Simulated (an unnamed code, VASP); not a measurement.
## PbO: VASP beside the unnamed code

File POSCAR:

```
PbO
1.0
    0.0000000000      2.5981766409      2.5981766409
    2.5981766409      0.0000000000      2.5981766409
    2.5981766409      2.5981766409      0.0000000000
Pb O
1 1
Direct
    0.0000000000      0.0000000000      0.0000000000
    0.5000000000      0.5000000000      0.5000000000
```

Contents of INCAR.step1:

```
SYSTEM = PbO
PREC     = Accurate       ! precision mode
ENCUT    = 520            ! plane-wave cutoff, eV
EDIFF    = 1E-5           ! SCF threshold, eV
ISMEAR   = -1             ! smearing method
SIGMA    = 0.02           ! smearing width, eV
LREAL    = .False.        ! projectors in reciprocal space
LASPH    = .True.         ! aspherical terms in the spheres
NELM     = 120            ! most SCF steps
ALGO     = Normal         ! electronic algorithm
ISIF     = 2              ! what is computed and relaxed
LWAVE    = .True.         ! write WAVECAR
NBANDS   = 17             ! bands
GGA      = PE             ! functional
GGA_COMPAT= .False.
```

The input INCAR.step2:

```
SYSTEM = PbO
PREC     = Accurate       ! precision mode
ENCUT    = 520            ! plane-wave cutoff, eV
EDIFF    = 1E-6           ! SCF threshold, eV
ISMEAR   = -1             ! smearing method
SIGMA    = 0.02           ! smearing width, eV
LREAL    = .False.        ! projectors in reciprocal space
LASPH    = .True.         ! aspherical terms in the spheres
NELM     = 120            ! most SCF steps
ALGO     = Normal         ! electronic algorithm
ISIF     = 2              ! what is computed and relaxed
LWAVE    = .False.        ! write WAVECAR
LCHARG   = .True.         ! write CHGCAR
GGA      = PE             ! functional
LHFCALC  = .True.         ! exact exchange
HFSCREEN = 0.2079         ! screening, 1/A
PRECFOCK = Normal       
LELF     = .True.         ! ELF
LVHAR    = .True.       
NBANDS   = 17             ! bands
ISTART   = 1            
GGA_COMPAT= .False.
```

Contents of KPOINTS:

```
Automatic mesh
0
Gamma
  6 6 6
  0 0 0
```

Input for the unnamed code:

```yaml
crystal:
  lattice:
    - [0.0, 2.5981766409, 2.5981766409]
    - [2.5981766409, 0.0, 2.5981766409]
    - [2.5981766409, 2.5981766409, 0.0]
  atoms:
    - { symbol: Pb, position: [0.0, 0.0, 0.0] }
    - { symbol: O, position: [0.5, 0.5, 0.5] }
kpoints:
  mp_grid: { grid: [6, 6, 6] }
  band_path:
    path:
      - [0.0, 0.0, 0.0]
      - [0.5, 0.0, 0.5]
      - [0.625, 0.25, 0.625]
      - [0.375, 0.375, 0.75]
      - [0.5, 0.5, 0.5]
      - [0.5, 0.25, 0.75]
      - [0.5, 0.45, 0.55]
      - [-0.08724, -0.061442, 0.454427]
      - [-0.089355, -0.048991, 0.454915]
    npoints: 1
hamiltonian:
  xc: hse06
scf:
  occupations: { method: fermi_dirac, width: 0.02 }
  n_extra_bands: 4
output:
  forces: true
  stress: true
  eigenvalues: true
  write_density: true
  write_potential: true
  elf: true
  volumetric_format: npy
```

Change from the starting cell: hydrostatic strain -0.3%.

Alike in both runs: task single point; functional HSE06; k mesh 6 × 6 × 6; occupations fermi-dirac, width 0.02 eV; no spin polarisation.

```csv
,VASP,unnamed code
version,VASP 6.6.1,unnamed code
potentials or method,"VASP PAW PBE potentials, release 64 (Pb_d, O)","plane waves, PAW"
plane-wave cutoff (eV),520,420
valence electrons in the cell,20,20
```

```tsv
	VASP	unnamed code	unnamed code less VASP
pressure (GPa)	0.6	0.6	-0.01
```

The unnamed code's warnings: stress exchange threshold loose, stress scf threshold loose.

Spin-orbit coupling is off throughout.

Time and hardware:

|  | VASP | unnamed code |
| --- | --- | --- |
| wall time | not given | 245 s |
| run on | 1 core | 4 threads |
| processor | Intel Xeon 8259CL | not recorded |
| launch command | `mpirun -np 1 vasp_std > vasp.out` | `dft run input.yaml --threads 4 --pin off --max-ram 3686MiB --backend cpu --events-out ev --progress --plain --runs-dir out` |

Each time is that of a single run on a shared host, so it is rough. A time includes anything else that the run computed. The unnamed code was a development build.
